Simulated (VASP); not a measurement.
Runs of VASP 6.6.1 on Se. The structure is that of space group P3_121 (No. 152), or close to it. The cells are those of the table. 

```csv
cell,gap on the mesh (eV),pressure (GPa),largest force (eV/Å)
"a = 3.882, b = 3.882, c = 4.738 Å, angles 90.0, 90.0, 120.0°, 3 atoms",(d),10.4,0.74
"a = 3.867, b = 3.867, c = 4.913 Å, angles 90.0, 90.0, 120.0°, 3 atoms",0.43,6.1,0.44
"a = 3.764, b = 3.764, c = 5.184 Å, angles 90.0, 90.0, 120.0°, 3 atoms",none,(c),0.32
"a = 3.679, b = 3.679, c = 5.274 Å, angles 90.0, 90.0, 120.0°, 3 atoms",none,5.5,0.43
"a = 3.779, b = 3.779, c = 4.999 Å, angles 90.0, 90.0, 120.0°, 3 atoms",(a),8.1,0.59
"a = 3.972, b = 3.972, c = 4.657 Å, angles 90.0, 90.0, 120.0°, 3 atoms",none,8.0,0.59
"a = 3.815, b = 3.815, c = 5.047 Å, angles 90.0, 90.0, 120.0°, 3 atoms",0.21,(b),0.38
"a = 3.665, b = 3.665, c = 5.469 Å, angles 90.0, 90.0, 120.0°, 3 atoms",none,1.6,0.20
"a = 3.919, b = 3.919, c = 4.783 Å, angles 90.0, 90.0, 120.0°, 3 atoms",0.13,7.2,0.50
```

Alike in all rows: task single point; level PBEsol+D3(BJ); potentials or basis VASP PAW PBE potentials, release 64 (Se); no spin polarisation; k mesh 12 × 12 × 8; cutoff (eV) 520; smearing gaussian 0.03 eV.

Q: Fill in the values left out.

A: (a) 0.22; (b) 5.0; (c) 3.9; (d) 0.08.

Caveats: the PAW data sets were made with another functional, which shifts forces and pressure a little; the cell stands under pressure (at least some runs); the stress differs along the axes, from 8 to 15 GPa (at least some runs); the stress differs along the axes, from 6 to 13 GPa (at least some runs); the stress differs along the axes, from -3 to 4 GPa (at least some runs); the stress differs along the axes, from 5 to 11 GPa (at least some runs).

A k mesh can miss the band edges, and the runs leave out spin-orbit coupling on Se.

A gap of «none» marks levels without a gap at the run's occupations.

Timing: 9 timed runs behind this (PBEsol+D3(BJ) single point; inputs of 3 atoms) took 48 to 56 s of wall time each (median 53 s), on one MPI rank of AMD EPYC 9R45 (Zen 5). Launch command: `mpirun -np 1 vasp_std > vasp.out`. The hosts were shared, so the times are rough.
